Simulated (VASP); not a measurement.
Here is a VASP 6.6.1 calculation.

Contents of INCAR:

```
SYSTEM = InP
ALGO = Normal
DIPOL = 0.5 0.5 0.500
EDIFF = 1E-6
ENCUT = 400
GGA = PE
GGA_COMPAT = .False.
IDIPOL = 3
ISIF = 2
ISMEAR = 0
IVDW = 12
LASPH = .True.
LCHARG = .True.
LDIPOL = .True.
LELF = .True.
LREAL = .False.
LVACPOTAV = .True.
LVHAR = .True.
LWAVE = .False.
NBANDS = 16
NELM = 120
NELMDL = -8
PREC = Accurate
SIGMA = 0.05
```

Contents of KPOINTS:

```
k-points
0
Gamma
  9 9 1
  0 0 0
```

File POSCAR:

```
InP
1.0
    4.2024480166      0.0000000000      0.0000000000
   -2.1012240083      3.6394267404      0.0000000000
    0.0000000000      0.0000000000     20.4979998264
In P
1 1
Direct
    0.3333333333      0.6666666667      0.5123010258
    0.6666666667      0.3333333333      0.4876989742
```

Potentials or basis: VASP PAW PBE potentials, release 64 (In_d, P).

The run is started by

```console
$ cat potpaw_PBE.64/In_d/POTCAR potpaw_PBE.64/P/POTCAR > POTCAR
$ mpirun -np 1 vasp_std > vasp.out
```

Problem. What does it give for the band gap on the k mesh?

Solution. 1.16 eV (least direct gap 1.32 eV).

Problem. Estimate the dispersion energy per atom.

Solution. -0.130 eV.

Caveat: spin-orbit coupling is left out, which moves the levels of the heavy elements.

Timing: the PBE+D3(BJ) single point behind this (2 atoms in its input) took 52 s (wall time) on one MPI rank of Intel Xeon 8481C. The host was shared with other jobs.
